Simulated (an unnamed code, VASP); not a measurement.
# One calculation of Ta2N, two programs

```
Ta N
1.0
     3.14436    0.00000    0.00000
    -1.57218    2.72310    0.00000
     0.00000    0.00000    4.66026
Ta N
2 1
Direct
  0.66667 0.33333 0.74669
  0.33333 0.66667 0.25331
  0.00000 0.00000 0.00000
```

Alike in both runs: task single point; functional LDA; k mesh 18 × 18 × 10; occupations gaussian, width 0.15 eV; no spin polarisation.

|  | VASP | unnamed code |
| --- | --- | --- |
| version | VASP 6.6.1 | unnamed code |
| potentials or method | VASP PAW LDA potentials, release 64 (Ta_pv, N), cutoff 520 eV | scalar-relativistic, plane waves, PAW |
| valence electrons in the cell | 27 | 31 |

|  | VASP | unnamed code | unnamed code less VASP |
| --- | --- | --- | --- |
| gap on the k mesh at the Fermi level (eV) | none | none | - |
| pressure (GPa) | -6.0 | -7.4 | -1.41 |
| traceless stress, the component that is largest in VASP (GPa) | 8.25 | 8.31 | +0.058 |
| rms of the force components (eV/Å) | 0.232 | 0.255 | +0.0227 |

LDA's correlation is that of Perdew and Zunger in VASP and of Perdew and Wang (1992) in the unnamed code. Atom by atom the forces differ by 0.023 eV/Å (rms over components). A gap of «none» marks a metal or a gap that the smearing closes. VASP's potentials hold 27 valence electrons a cell and the unnamed code's 31, so a difference there can come from the potentials and not from the codes.

Spin-orbit coupling is off throughout.

Cost of the runs:

|  | VASP | unnamed code |
| --- | --- | --- |
| wall time | not given | 15 s |
| run on | 1 core | 2 threads |
| processor | AMD EPYC 7R13 | Arm Neoverse N1 |
| launch command | `mpirun -np 1 vasp_std > vasp.out` | `dft run input.yaml --threads 2 --pin off --max-ram 4096MiB --backend cpu --events-out ev --progress --plain --runs-dir out` |

Each run was timed once on a host shared with other jobs, which can slow it. A time includes anything else that the run computed. The unnamed code was a development build.
